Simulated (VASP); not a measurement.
# In3Sb (D03 type) (Fm-3m) in VASP: further runs

Runs on In3Sb (D03 type). Level: PBE. Tasks: single point, relaxation of cell and atoms.

Everything below comes from runs of VASP 6.6.1. Logs are shortened: lines on timing, memory, paths and dates and some standing lists are left out, and cuts for length are marked.

### Step 1. The cell of the first run

The structure is cubic, space group Fm-3m (No. 225). The conventional cell has a = 7.670 Å, b = 7.670 Å, c = 7.670 Å, α = 90.00°, β = 90.00°, γ = 90.00°. Sb (site symmetry m-3m) has 14 In at 3.32 to 3.84 Å within 4.4 Å. In (site symmetry m-3m) has 8 In at 3.32 Å and 6 Sb at 3.84 Å within 4.4 Å. Within 4.4 Å of In (site symmetry -43m) lie 4 Sb at 3.32 Å and 10 In at 3.32 to 3.84 Å.

### Step 2. Single point, PBE

The input, INCAR:

```
SYSTEM = In3Sb
  ALGO = Normal
  EDIFF = 1E-6
  ENCUT = 520
  GGA = PE
  ISIF = 2
  ISMEAR = -1
  LASPH = .TRUE.
  LCHARG = .FALSE.
  LREAL = .FALSE.
  LWAVE = .FALSE.
  NBANDS = 30
  NELM = 60
  PREC = Accurate
  SIGMA = 0.05
```

The input, KPOINTS:

```
k-points
0
G
  9 9 9
  0 0 0
```

The input, POSCAR:

```
In3Sb
1.0
    0.0000000000      3.8351232976      3.8351232976
    3.8351232976      0.0000000000      3.8351232976
    3.8351232976      3.8351232976      0.0000000000
Sb In
1 3
Direct
    0.0000000000      0.0000000000      0.0000000000
    0.5000000000      0.5000000000      0.5000000000
    0.2500000000      0.2500000000      0.2500000000
    0.7500000000      0.7500000000      0.7500000000
```

Potentials or basis: VASP PAW PBE potentials, release 64 (Sb, In_d).

Launch:

```console
cat potpaw_PBE.64/Sb/POTCAR potpaw_PBE.64/In_d/POTCAR > POTCAR
mpirun -np 1 vasp_std > vasp.out
```

OUTCAR:

```text
SYSTEM = In3Sb
   EDIFF = 1E-6
   ENCUT = 520
   GGA = PE
   ISIF = 2
   ISMEAR = -1
   LASPH = .TRUE.
   LREAL = .FALSE.
   NELM = 60
   PREC = Accurate

 ion  position               nearest neighbor table
   1  0.000  0.000  0.000-   4 3.32   4 3.32   4 3.32   3 3.32   4 3.32   3 3.32   3 3.32   3 3.32
                             2 3.84   2 3.84   2 3.84   2 3.84   2 3.84   2 3.84
   2  0.500  0.500  0.500-   3 3.32   3 3.32   3 3.32   3 3.32   4 3.32   4 3.32   4 3.32   4 3.32
                             1 3.84   1 3.84   1 3.84   1 3.84   1 3.84   1 3.84
   3  0.250  0.250  0.250-   1 3.32   1 3.32   1 3.32   1 3.32   2 3.32   2 3.32   2 3.32   2 3.32
                             4 3.84   4 3.84   4 3.84   4 3.84   4 3.84   4 3.84
   4  0.750  0.750  0.750-   2 3.32   2 3.32   2 3.32   1 3.32   2 3.32   1 3.32   1 3.32   1 3.32
                             3 3.84   3 3.84   3 3.84   3 3.84   3 3.84   3 3.84

  LATTYP: Found a face centered cubic cell.
 ALAT       =     7.6702465952

  Lattice vectors:

 A1 = (   0.0000000000,   3.8351232976,   3.8351232976)
 A2 = (   3.8351232976,   0.0000000000,   3.8351232976)
 A3 = (   3.8351232976,   3.8351232976,   0.0000000000)

Analysis of symmetry for initial positions (statically):
=====================================================================
 Subroutine PRICEL returns:
 Original cell was already a primitive cell.

 Routine SETGRP: Setting up the symmetry group for a
 face centered cubic supercell.

 Subroutine GETGRP returns: Found 48 space group operations
 (whereof 48 operations were pure point group operations)
 out of a pool of 48 trial point group operations.

The static configuration has the point symmetry O_h .

Analysis of symmetry for dynamics (positions and initial velocities):
=====================================================================
 Subroutine PRICEL returns:
 Original cell was already a primitive cell.

 Routine SETGRP: Setting up the symmetry group for a
 face centered cubic supercell.

 Subroutine GETGRP returns: Found 48 space group operations
 (whereof 48 operations were pure point group operations)
 out of a pool of 48 trial point group operations.

The dynamic configuration has the point symmetry O_h .

 Subroutine INISYM returns: Found 48 space group operations
 (whereof 48 operations are pure point group operations),
 and found     1 'primitive' translations

----------------------------------------------------------------------------------------

                                     Primitive cell

[... 94 lines left out ...]
   EDIFF  = 0.1E-05   stopping-criterion for ELM
   LREAL  =      F    real-space projection
   EDIFFG = 0.1E-04   stopping-criterion for IOM
   NSW    =      0    number of steps for IOM
   IBRION =     -1    ionic relax: 0-MD 1-quasi-New 2-CG
   NFREE  =      0    steps in history (QN), initial steepest desc. (CG)
   ISIF   =      2    stress and relaxation
   ISYM   =      2    0-nonsym 1-usesym 2-fastsym
   POTIM  = 0.5000    time-step for ionic-motion
   TEBEG  =    0.0;   TEEND  =   0.0 temperature during run
   PSTRESS=    0.0 pullay stress
   NELECT =      44.0000    total number of electrons
   NUPDOWN=      -1.0000    fix difference up-down
   EMIN   =  10.00;   EMAX   =-10.00  energy-range for DOS
   EFERMI =   0.00;   METHOD = LEGACY
   ISMEAR =    -1;   SIGMA  =   0.05  broadening in eV -4-tet -1-fermi 0-gaus
   EFERMI_NEDOS =   21; number of points for ismear=-14 and -15
   IALGO  =     38    algorithm
   IMIX   =      4    mixing-type and parameters
     AMIX     =   0.40;   BMIX     =  1.00
     AMIX_MAG =   1.60;   BMIX_MAG =  1.00
  volume/ion in A,a.u.               =      28.20       190.33
  Fermi-wavevector in a.u.,A,eV,Ry     =   1.196106  2.260313 19.465446  1.430670
  Thomas-Fermi vector in A             =   2.332055
   LORBIT       =      0    0 simple, 1 ext, 2 COOP (PROOUT), +10 PAW based schemes
   GGA     = PE    functional components
   LHFCALC =     F    Hartree Fock is set to
   AEXX    =    0.0000 exact exchange contribution
   IVDW    =     0    specifies the selected vdW correction
   LEPSILON=     F    determine dielectric tensor
   LRPA    =     F    only Hartree local field effects (RPA)
 non-spin polarized calculation
  energy-cutoff  :      520.00
  volume of cell :      112.82
 maximum number of plane-waves:      3071
   NGX = 21   NGY = 21   NGZ = 21

 number of electron      44.0000008 magnetization

 Free energy of the ion-electron system (eV)
  ---------------------------------------------------
  ext. energy  EPLUGINS =         0.00000000
  ---------------------------------------------------
  free energy    TOTEN  =       -11.63085332 eV

  energy without entropy =      -11.60488775  energy(sigma->0) =      -11.61787053

 E-fermi :   7.0907     XC(G=0):  -9.9256

 val. band max:        7.0630751158   @ k =  -0.4444   0.2222   0.0000
 cond. band min:       7.0989450192   @ k =   0.3333   0.1111   0.0000
 fundamental gap:      0.0358699035
 Fermi energy:         7.0906675120

 k-point     1 :       0.0000    0.0000    0.0000
  band No.  band energies     occupation
      1      -7.6558      2.00000
      2      -7.6558      2.00000
      3      -7.6497      2.00000
      4      -7.6497      2.00000
      5      -7.6497      2.00000
      6      -7.5240      2.00000
[... 781 lines left out ...]
     29      12.1756      0.00000
     30      13.0659      0.00000

 [... further k-points ...]

------------------------ aborting loop because EDIFF is reached ----------------------------------------

  FORCE on cell =-STRESS in cart. coord.  units (eV):
  Direction    XX          YY          ZZ          XY          YZ          ZX
  --------------------------------------------------------------------------------------
  -------------------------------------------------------------------------------------
  Total       -0.0108210     -0.0108210     -0.0108210     -0.0000000     -0.0000000     -0.0000000
  in kB       -0.1536773     -0.1536773     -0.1536773     -0.0000000     -0.0000000     -0.0000000
  external PRESSURE =      -0.1536773 kB  Pullay stress =       0.0000000 kB

 VOLUME and BASIS-vectors are now :
 -----------------------------------------------------------------------------
  energy-cutoff  :      520.00
  volume of cell :      112.82
      direct lattice vectors                 reciprocal lattice vectors
     0.000000000  3.835123298  3.835123298    -0.130373905  0.130373905  0.130373905
     3.835123298  0.000000000  3.835123298     0.130373905 -0.130373905  0.130373905
     3.835123298  3.835123298  0.000000000     0.130373905  0.130373905 -0.130373905

 POSITION                                       TOTAL-FORCE (eV/Angst)
 -----------------------------------------------------------------------------------
      0.00000      0.00000      0.00000        -0.000000     -0.000000     -0.000000
      3.83512      3.83512      3.83512        -0.000000     -0.000000     -0.000000
      1.91756      1.91756      1.91756         0.000000      0.000000     -0.000000
      5.75268      5.75268      5.75268        -0.000000     -0.000000      0.000000
 -----------------------------------------------------------------------------------
    total drift:                               -0.000000     -0.000000      0.000000

  FREE ENERGIE OF THE ION-ELECTRON SYSTEM (eV)
  ---------------------------------------------------
  free  energy   TOTEN  =       -11.6308533234 eV

  energy  without entropy=      -11.6048877461  energy(sigma->0) =      -11.61787053
```

Wall time 85 s (1 thread of Intel Xeon Platinum 8488C (Sapphire Rapids), shared host); peak memory 0.29 GiB.

Results:

* Free energy: -11.6309 eV
* Pressure: 0.0 GPa
* Band gap on the k mesh: zero (bands 22 and 23 overlap by 2.73 eV)

Caveat: spin-orbit coupling is left out, which moves the levels of the heavy elements.

### Step 3. Relaxation of cell and atoms, PBE

This run uses another cell than the first one, of 21.07 Å³/atom.

The input, INCAR:

```
SYSTEM = In3Sb
PREC = Accurate ; ENCUT = 600
EDIFF = 1E-7 ; ISMEAR = -1
SIGMA = 0.05 ; LREAL = .False.
LASPH = .True. ; NELM = 100
ALGO = Normal ; ISIF = 3
LWAVE = .False. ; LCHARG = .False.
GGA = PE ; IBRION = 2
NSW = 100 ; EDIFFG = -0.005
```

The input, KPOINTS:

```
regular mesh
0
Gamma
  9 9 9
  0 0 0
```

The input, POSCAR:

```
In3Sb
1.0
    0.0000000000      3.4800296114      3.4800296114
    3.4800296114      0.0000000000      3.4800296114
    3.4800296114      3.4800296114      0.0000000000
Sb In
1 3
Direct
    0.0000000000      0.0000000000      0.0000000000
    0.5000000000      0.5000000000      0.5000000000
    0.2500000000      0.2500000000      0.2500000000
    0.7500000000      0.7500000000      0.7500000000
```

Potentials or basis: VASP PAW PBE potentials, release 64 (Sb, In_d).

Launch:

```console
cat potpaw_PBE.64/Sb/POTCAR potpaw_PBE.64/In_d/POTCAR > POTCAR
mpirun -np 1 vasp_std > vasp.out
```

Wall time 11 min (1 thread of Intel Xeon Platinum 8488C (Sapphire Rapids), shared host); peak memory 0.3 GiB.

It converged, with:

* Free energy: -11.6228 eV
* Relaxed volume: 28.19 Å³/atom
* Relaxed cell: a = 5.423 Å, b = 5.423 Å, c = 5.423 Å, α = 60.00°, β = 60.00°, γ = 60.00°
* Space group after relaxing (to 0.1 Å): Fm-3m (No. 225)
* Energy gained by relaxing: 355.3 meV/atom
* Ionic steps: 20
* Pressure after relaxing: 0.0 GPa
* Band gap on the k mesh: zero (bands 22 and 23 overlap by 2.73 eV)

The path:
| step | energy change (eV) | largest force (eV/Å) | pressure (GPa) | volume (Å³) |
| --- | --- | --- | --- | --- |
| 1 | 0.0000 | 0.0000 | 21.83 | 84.29 |
| 2 | -1.3171 | 0.0000 | -2.60 | 124.40 |
| 3 | -1.4189 | 0.0000 | 0.41 | 111.54 |
| 4 | -1.4210 | 0.0000 | -0.08 | 113.08 |
| 5 | -1.4209 | 0.0000 | 0.11 | 112.44 |
| 6 | -1.4209 | 0.0000 | 0.12 | 112.45 |
| 7 | -1.4209 | 0.0000 | 0.11 | 112.45 |
| 8 | -1.4209 | 0.0000 | 0.11 | 112.45 |
| 9 | -1.4209 | 0.0000 | 0.11 | 112.45 |
| 10 | -1.4209 | 0.0000 | 0.11 | 112.45 |
| 11 | -1.4209 | 0.0000 | 0.11 | 112.45 |
| 12 | -1.4209 | 0.0000 | 0.11 | 112.45 |
| 13 | -1.4209 | 0.0000 | 0.11 | 112.46 |
| 14 | -1.4209 | 0.0000 | 0.12 | 112.46 |
| 15 | -1.4210 | 0.0000 | 0.11 | 112.46 |
| 16 | -1.4210 | 0.0000 | 0.10 | 112.47 |
| 17 | -1.4210 | 0.0000 | 0.10 | 112.49 |
| 18 | -1.4210 | 0.0000 | 0.09 | 112.53 |
| 19 | -1.4210 | 0.0000 | 0.07 | 112.60 |
| 20 | -1.4211 | 0.0000 | 0.02 | 112.74 |

Final structure:
```
CELL_PARAMETERS angstrom
0.00000 3.83432 3.83432
3.83432 0.00000 3.83432
3.83432 3.83432 0.00000
ATOMIC_POSITIONS crystal
Sb 0.00000 0.00000 0.00000
In 0.50000 0.50000 0.50000
In 0.25000 0.25000 0.25000
In 0.75000 0.75000 0.75000
```

Levels at points of the mesh, in eV from the Fermi level:
```
           k point  band 18  band 19  band 20  band 21  band 22  band 23  band 24  band 25  band 26
(0.00, 0.00, 0.00)    -2.59    -1.64    -1.64    -1.64    -0.37    -0.20    -0.20    -0.20     0.77
```

Caveat: the volume moved by over 15 % at a fixed basis, so the end points are rough; spin-orbit coupling is left out, which moves the levels of the heavy elements.
